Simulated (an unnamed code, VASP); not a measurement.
# Zn2GeO3: VASP beside the unnamed code

```
Zn Ge O
1.0
     2.83527    0.00000    0.00000
     0.00000    2.83527    0.00000
     0.00000    0.00000    9.27875
Zn Ge O
2 1 3
Direct
  0.50000 0.50000 0.69965
  0.50000 0.50000 0.30035
  0.00000 0.00000 0.00000
  0.00000 0.00000 0.78186
  0.00000 0.00000 0.21814
  0.50000 0.50000 0.50000
```

Change from the starting cell: species swapped into the Er2Mg3Ru type (P4/mmm, No. 123).

Alike in both runs: functional PBE; k mesh 14 × 14 × 4; occupations gaussian, width 0.1 eV; no spin polarisation.

The unnamed code relaxed the structure, and its values are those at the end. VASP's run is a single point on that final structure, the one shown.

```csv
,VASP,unnamed code
version,VASP 6.6.1,unnamed code
potentials or method,"VASP PAW PBE potentials, release 64 (Zn, Ge_d, O)","scalar-relativistic, plane waves, PAW"
plane-wave cutoff (eV),520,420
valence electrons in the cell,56,56
```

```csv
,VASP,unnamed code,unnamed code less VASP
gap on the k mesh at the Fermi level (eV),none,none,-
pressure (GPa),0.7,0.0,-0.65
rms of the force components (eV/Å),0.024,0.001,-0.0230
```

A gap of «none» marks a metal or a gap that the smearing closes. With one functional, cell and mesh, what is left measures potentials, basis and numerics.

Time and hardware:

|  | VASP | unnamed code |
| --- | --- | --- |
| wall time | not given | 71 s |
| run on | 1 core | 1 thread |
| processor | Intel Xeon Platinum 8488C (Sapphire Rapids) | Intel Xeon Platinum 8488C (Sapphire Rapids) |
| launch command | `mpirun -np 1 vasp_std > vasp.out` | `dft run input.yaml --threads 1 --pin off --max-ram 2560MiB --backend cpu --events-out ev --progress --plain --runs-dir out` |

Each time is that of a single run on a host shared with other jobs, which can slow it. The unnamed code's time covers its whole relaxation, of 6 steps. The unnamed code was a development build. These times show the scale of the cost.
